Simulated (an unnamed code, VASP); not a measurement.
# SiC in VASP and in the unnamed code

```
Si C
1.0
     3.09500    0.00000    0.00000
    -1.54750    2.68035    0.00000
     0.00000    0.00000   15.17000
Si C
6 6
Direct
  0.66667 0.33333 0.45830
  0.33333 0.66667 0.95830
  0.66667 0.33333 0.79170
  0.33333 0.66667 0.29170
  0.00000 0.00000 0.62500
  0.00000 0.00000 0.12500
  0.66667 0.33333 0.33330
  0.33333 0.66667 0.83330
  0.66667 0.33333 0.66670
  0.33333 0.66667 0.16670
  0.00000 0.00000 0.50000
  0.00000 0.00000 0.00000
```

Alike in both runs: functional HSE06; k mesh 6 × 6 × 2; no spin polarisation.

|  | VASP | unnamed code |
| --- | --- | --- |
| version | VASP 6.6.1 | unnamed code |
| potentials or method | VASP PAW PBE potentials, release 64 (Si, C) | unnamed-code PAW |
| plane-wave cutoff (eV) | 520 | 420 |
| occupations | gaussian, width 0.01 eV | fixed |
| valence electrons in the cell | 48 | 48 |
| task | single point | band structure |

The unnamed code gave:

- gap on the k mesh at the Fermi level (eV): 2.91
- least direct gap on the mesh (eV): 4.11
- pressure (GPa): -4.5
- traceless stress, the component that is largest in VASP (GPa): 0.40
- rms of the force components (eV/Å): 0.045

What did VASP give for the same quantities?

gap on the k mesh at the Fermi level (eV): 2.91; least direct gap on the mesh (eV): 4.12; pressure (GPa): -4.8; traceless stress, the component that is largest in VASP (GPa): 0.41; rms of the force components (eV/Å): 0.045.

Atom by atom the forces differ by 0.001 eV/Å (rms over components).

Time and hardware:

|  | VASP | unnamed code |
| --- | --- | --- |
| wall time | not given | 36 s |
| run on | 4 cores (one MPI rank each) | 2 threads |
| processor | Intel Xeon 6975P-C (Granite Rapids) | AMD EPYC 7R13 (Zen 3) |
| GPUs | none | 1 NVIDIA H100 GPU |
| launch command | `mpirun -np 4 vasp_std > vasp.out` | not recorded |

Each time is that of a single run on a shared host, so it is rough. A run may also have computed things that aren't shown. The unnamed code was a development build. These times show the scale of the cost.
